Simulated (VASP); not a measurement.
# Si7P in VASP: further runs

The runs below take Si7P through single point, relaxation of cell and atoms, with PBE.

All numbers are computed with VASP 6.6.1; they aren't measurements. Logs are shortened: lines on timing, memory, paths and dates and some standing lists are left out, and cuts for length are marked.

### Step 1. The cell of the first run

Symmetry: P4/mmm, No. 123, tetragonal system. The conventional cell has a = 7.515 Å, b = 7.515 Å, c = 4.214 Å, α = 90.00°, β = 90.00°, γ = 90.00°. Within 2.8 Å of Si (site symmetry m2m) lie 3 Si at 2.15 to 2.27 Å. Si (site symmetry mmm) has 2 Si at 2.15 Å within 2.8 Å. Si (site symmetry 4/mmm) has 2 P at 2.11 Å within 2.8 Å. Within 2.8 Å of P (site symmetry 4/mmm) lie 2 Si at 2.11 Å.

The cell was generated, and may not be a known phase.

### Step 2. Single point, PBE

Input file INCAR:

```
SYSTEM = Si7P
PREC = Accurate
ENCUT = 500
EDIFF = 1E-6
ISMEAR = 0
SIGMA = 0.2
LREAL = .FALSE.
LASPH = .TRUE.
NELM = 120
ALGO = Normal
ISIF = 2
LWAVE = .FALSE.
LCHARG = .FALSE.
GGA = PE
NBANDS = 26
GGA_COMPAT = .FALSE.
```

Input file KPOINTS:

```
Automatic mesh
0
G
  3 3 4
  0 0 0
```

Input file POSCAR:

```
Si7P
1.0
    7.5153538258      0.0000000000      0.0000000000
    0.0000000000      7.5153538258      0.0000000000
    0.0000000000      0.0000000000      4.2138862945
Si P
7 1
Direct
    0.2136875836      0.0000000000      0.0000000000
    0.7863124164      0.0000000000      0.0000000000
    0.0000000000      0.2136875836      0.0000000000
    0.0000000000      0.7863124164      0.0000000000
    0.0000000000      0.5000000000      0.0000000000
    0.5000000000      0.0000000000      0.0000000000
    0.5000000000      0.5000000000      0.0000000000
    0.5000000000      0.5000000000      0.5000000000
```

Potentials or basis: VASP PAW PBE potentials, release 64 (Si, P).

Command:

```bash
$ cat potpaw_PBE.64/Si/POTCAR potpaw_PBE.64/P/POTCAR > POTCAR
$ mpirun -np 1 vasp_std > vasp.out
```

OUTCAR:

```text
SYSTEM = Si7P
   PREC = Accurate
   ENCUT = 500
   EDIFF = 1E-6
   ISMEAR = 0
   LREAL = .FALSE.
   LASPH = .TRUE.
   NELM = 120
   ISIF = 2
   GGA = PE

 ion  position               nearest neighbor table
   1  0.214  0.000  0.000-   6 2.15   4 2.27   3 2.27
   2  0.786  0.000  0.000-   6 2.15   4 2.27   3 2.27
   3  0.000  0.214  0.000-   5 2.15   2 2.27   1 2.27
   4  0.000  0.786  0.000-   5 2.15   2 2.27   1 2.27
   5  0.000  0.500  0.000-   3 2.15   4 2.15
   6  0.500  0.000  0.000-   1 2.15   2 2.15
   7  0.500  0.500  0.000-   8 2.11   8 2.11
   8  0.500  0.500  0.500-   7 2.11   7 2.11

  LATTYP: Found a simple tetragonal cell.
 ALAT       =     7.5153538258
 C/A-ratio  =     0.5607036465

  Lattice vectors:

 A1 = (   7.5153538258,   0.0000000000,   0.0000000000)
 A2 = (   0.0000000000,   7.5153538258,   0.0000000000)
 A3 = (   0.0000000000,   0.0000000000,   4.2138862945)

Analysis of symmetry for initial positions (statically):
=====================================================================
 Subroutine PRICEL returns:
 Original cell was already a primitive cell.

 Routine SETGRP: Setting up the symmetry group for a
 simple tetragonal supercell.

 Subroutine GETGRP returns: Found 16 space group operations
 (whereof 16 operations were pure point group operations)
 out of a pool of 16 trial point group operations.

The static configuration has the point symmetry D_4h.

Analysis of symmetry for dynamics (positions and initial velocities):
=====================================================================
 Subroutine PRICEL returns:
 Original cell was already a primitive cell.

 Routine SETGRP: Setting up the symmetry group for a
 simple tetragonal supercell.

 Subroutine GETGRP returns: Found 16 space group operations
 (whereof 16 operations were pure point group operations)
 out of a pool of 16 trial point group operations.

The dynamic configuration has the point symmetry D_4h.

 Subroutine INISYM returns: Found 16 space group operations
 (whereof 16 operations are pure point group operations),
 and found     1 'primitive' translations

----------------------------------------------------------------------------------------

                                     Primitive cell
[... 88 lines left out ...]
   LREAL  =      F    real-space projection
   EDIFFG = 0.1E-04   stopping-criterion for IOM
   NSW    =      0    number of steps for IOM
   IBRION =     -1    ionic relax: 0-MD 1-quasi-New 2-CG
   NFREE  =      0    steps in history (QN), initial steepest desc. (CG)
   ISIF   =      2    stress and relaxation
   ISYM   =      2    0-nonsym 1-usesym 2-fastsym
   POTIM  = 0.5000    time-step for ionic-motion
   TEBEG  =    0.0;   TEEND  =   0.0 temperature during run
   PSTRESS=    0.0 pullay stress
   NELECT =      33.0000    total number of electrons
   NUPDOWN=      -1.0000    fix difference up-down
   EMIN   =  10.00;   EMAX   =-10.00  energy-range for DOS
   EFERMI =   0.00;   METHOD = LEGACY
   ISMEAR =     0;   SIGMA  =   0.20  broadening in eV -4-tet -1-fermi 0-gaus
   EFERMI_NEDOS =   21; number of points for ismear=-14 and -15
   IALGO  =     38    algorithm
   IMIX   =      4    mixing-type and parameters
     AMIX     =   0.40;   BMIX     =  1.00
     AMIX_MAG =   1.60;   BMIX_MAG =  1.00
  volume/ion in A,a.u.               =      29.75       200.77
  Fermi-wavevector in a.u.,A,eV,Ry     =   0.847329  1.601220  9.768535  0.717967
  Thomas-Fermi vector in A             =   1.962818
   LORBIT       =      0    0 simple, 1 ext, 2 COOP (PROOUT), +10 PAW based schemes
   GGA     = PE    functional components
   LHFCALC =     F    Hartree Fock is set to
   AEXX    =    0.0000 exact exchange contribution
   IVDW    =     0    specifies the selected vdW correction
   LEPSILON=     F    determine dielectric tensor
   LRPA    =     F    only Hartree local field effects (RPA)
 non-spin polarized calculation
 Gauss-broadening in eV      SIGMA  =   0.20
  energy-cutoff  :      500.00
  volume of cell :      238.00
 maximum number of plane-waves:      6064
 NGX is ok and might be reduce to    56

 number of electron      33.0000002 magnetization

 Free energy of the ion-electron system (eV)
  ---------------------------------------------------
  ext. energy  EPLUGINS =         0.00000000
  ---------------------------------------------------
  free energy    TOTEN  =       -33.06791746 eV

  energy without entropy =      -32.94757468  energy(sigma->0) =      -33.00774607

 E-fermi :   2.3261     XC(G=0):  -7.7982

 val. band max:        2.3198397394   @ k =   0.3333   0.3333   0.0000
 cond. band min:       2.3480205389   @ k =   0.3333   0.3333   0.2500
 fundamental gap:      0.0281807995
 Fermi energy:         2.3260521998

 k-point     1 :       0.0000    0.0000    0.0000
  band No.  band energies     occupation
      1      -9.5203      2.00000
      2      -8.8962      2.00000
      3      -6.7161      2.00000
      4      -5.8387      2.00000
      5      -5.8387      2.00000
      6      -5.4173      2.00000
[... 250 lines left out ...]
     25       5.9458      0.00000
     26       6.1577      0.00000

------------------------ aborting loop because EDIFF is reached ----------------------------------------

  FORCE on cell =-STRESS in cart. coord.  units (eV):
  Direction    XX          YY          ZZ          XY          YZ          ZX
  --------------------------------------------------------------------------------------
  -------------------------------------------------------------------------------------
  Total        0.0396625      0.0396625     -0.0947656      0.0000000     -0.0000000      0.0000000
  in kB        0.2669988      0.2669988     -0.6379400      0.0000000     -0.0000000      0.0000000
  external PRESSURE =      -0.0346475 kB  Pullay stress =       0.0000000 kB

 VOLUME and BASIS-vectors are now :
 -----------------------------------------------------------------------------
  energy-cutoff  :      500.00
  volume of cell :      238.00
      direct lattice vectors                 reciprocal lattice vectors
     7.515353826  0.000000000  0.000000000     0.133060934  0.000000000  0.000000000
     0.000000000  7.515353826  0.000000000     0.000000000  0.133060934  0.000000000
     0.000000000  0.000000000  4.213886294     0.000000000  0.000000000  0.237310627

 POSITION                                       TOTAL-FORCE (eV/Angst)
 -----------------------------------------------------------------------------------
      1.60594      0.00000      0.00000        -0.019820      0.000000      0.000000
      5.90942      0.00000      0.00000         0.019820     -0.000000      0.000000
      0.00000      1.60594      0.00000        -0.000000     -0.019820      0.000000
      0.00000      5.90942      0.00000        -0.000000      0.019820     -0.000000
      0.00000      3.75768      0.00000        -0.000000      0.000000      0.000000
      3.75768      0.00000      0.00000        -0.000000      0.000000      0.000000
      3.75768      3.75768      0.00000        -0.000000      0.000000      0.000000
      3.75768      3.75768      2.10694        -0.000000      0.000000      0.000000
 -----------------------------------------------------------------------------------
    total drift:                               -0.000000      0.000000      0.000000

  FREE ENERGIE OF THE ION-ELECTRON SYSTEM (eV)
  ---------------------------------------------------
  free  energy   TOTEN  =       -33.0679174587 eV

  energy  without entropy=      -32.9475746840  energy(sigma->0) =      -33.00774607
```

stdout:

```text
POSCAR found type information on POSCAR SiP
 POSCAR found :  2 types and       8 ions
 scaLAPACK will be used
 LDA part: xc-table for (Slater+PW92), standard interpolation
 POSCAR, INCAR and KPOINTS ok, starting setup
 FFT: planning ... GRIDC
 FFT: planning ... GRID_SOFT
 FFT: planning ... GRID
 WAVECAR not read
 entering main loop
```

Wall time 47 s (1 thread of Intel Xeon (Emerald Rapids), shared host); peak memory 0.3 GiB.

Results:

- Free energy: -33.0679 eV
- Pressure: 0.0 GPa
- Largest force: 0.020 eV/Å
- Band gap on the k mesh: zero (an odd number of electrons rules out a gap without spin polarisation)

Forces on the atoms (eV/Å):
```
Si  -0.020  0.000  0.000
Si   0.020  0.000  0.000
Si   0.000 -0.020  0.000
Si   0.000  0.020  0.000
Si   0.000  0.000  0.000
Si   0.000  0.000  0.000
Si   0.000  0.000  0.000
P    0.000  0.000  0.000
```

Stress tensor (GPa, compression positive):
```
 0.03  0.00  0.00
 0.00  0.03  0.00
 0.00  0.00 -0.06
```

Caveat: the k points lie up to 0.37 Å⁻¹ apart, too coarse for converged energies and pressures of a metal; an odd number of electrons without spin polarisation forces a metal; a magnetic or distorted state may lie lower.

[end of part 1 of 2]

The gap in the log of VASP goes by the Fermi energy; the results here count the filled bands.